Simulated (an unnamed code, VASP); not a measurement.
**CoSi2: VASP beside the unnamed code**

```xyz
3
Lattice="0.0000 2.8139 2.5459 2.8139 0.0000 2.5459 2.8139 2.8139 0.0000" Properties=species:S:1:pos:R:3 pbc="T T T"
Co    0.0000    0.0000    0.0000
Si    1.4070    1.4070    1.2730
Si    4.2209    4.2209    3.8189
```

Change from the starting cell: strain +0.050 along x and y, -0.050 along z, atoms carried along.

Alike in both runs: task single point; functional PBE; k mesh 16 × 16 × 16; occupations gaussian, width 0.15 eV; no spin polarisation.

```csv
,VASP,unnamed code
version,VASP 6.6.1,unnamed code
potentials or method,"VASP PAW PBE potentials, release 64 (Co, Si)","scalar-relativistic, plane waves, PAW"
plane-wave cutoff (eV),520,420
valence electrons in the cell,17,25
```

The unnamed code gave:

```
gap on the k mesh at the Fermi level (eV)                     : none
pressure (GPa)                                                : -6.8
traceless stress, the component that is largest in VASP (GPa) : 6.89
```

Task: Which values does VASP return?

Result: gap on the k mesh at the Fermi level (eV): none; pressure (GPa): -6.9; traceless stress, the component that is largest in VASP (GPa): 6.86.

A gap of «none» marks a metal or a gap that the smearing closes. VASP's potentials hold 17 valence electrons a cell and the unnamed code's 25, so a difference there can come from the potentials and not from the codes.

Cost of the runs:

- unnamed code: 14 s of wall time on 2 threads of an Intel Xeon at 2.5 GHz (Skylake/Cascade Lake), started by `dft run input.yaml --threads 2 --pin off --max-ram 5120MiB --backend cpu --events-out ev --progress --plain --runs-dir out`.

Each run was timed once on a shared host, so it is rough. A run may also have computed things that aren't shown. The unnamed code was a development build.
